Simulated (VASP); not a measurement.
MgSe, 2 atoms in the cell. It takes space group Imm2 (No. 44, orthorhombic). Conventional cell: a = 4.188 Å, b = 4.240 Å, c = 5.916 Å, α = 90.00°, β = 90.00°, γ = 90.00°. Mg (site symmetry mm2) has 4 Se at 2.57 to 2.58 Å within 3.4 Å. Within 3.4 Å of Se (site symmetry mm2) lie 4 Mg at 2.57 to 2.58 Å.  This cell differs from its parent crystal: strained cell.

| Quantity | Value |
| --- | --- |
| Program | VASP 6.6.1 |
| Task | single point |
| Functional | PBEsol |
| Potentials or basis | VASP PAW PBE potentials, release 64 (Mg, Se) |
| Cutoff | 600 eV |
| k mesh | 6 × 6 × 6 |
| Occupations | gaussian, width 0.02 eV |
| Spin | no spin polarisation |
| Dipole correction | no |
| Further INCAR settings | ALGO = Normal; EDIFF = 1e-06; NBANDS = 11 |

Potentials or basis: VASP PAW PBE potentials, release 64 (Mg, Se).

Command:

```bash
$ cat potpaw_PBE.64/Mg/POTCAR potpaw_PBE.64/Se/POTCAR > POTCAR
$ mpirun -np 1 vasp_std > vasp.out
```

Hardware: 1 thread of AMD EPYC 7R43 64-Core Processor (Zen 3), on a shared host.

Q: How long does it take, and how much memory?

A: Run time: 46 s on 1 thread of AMD EPYC 7R43 64-Core Processor (Zen 3), on a shared host, peak memory 0.18 GiB. Counts: scf iterations 12, k points 46.
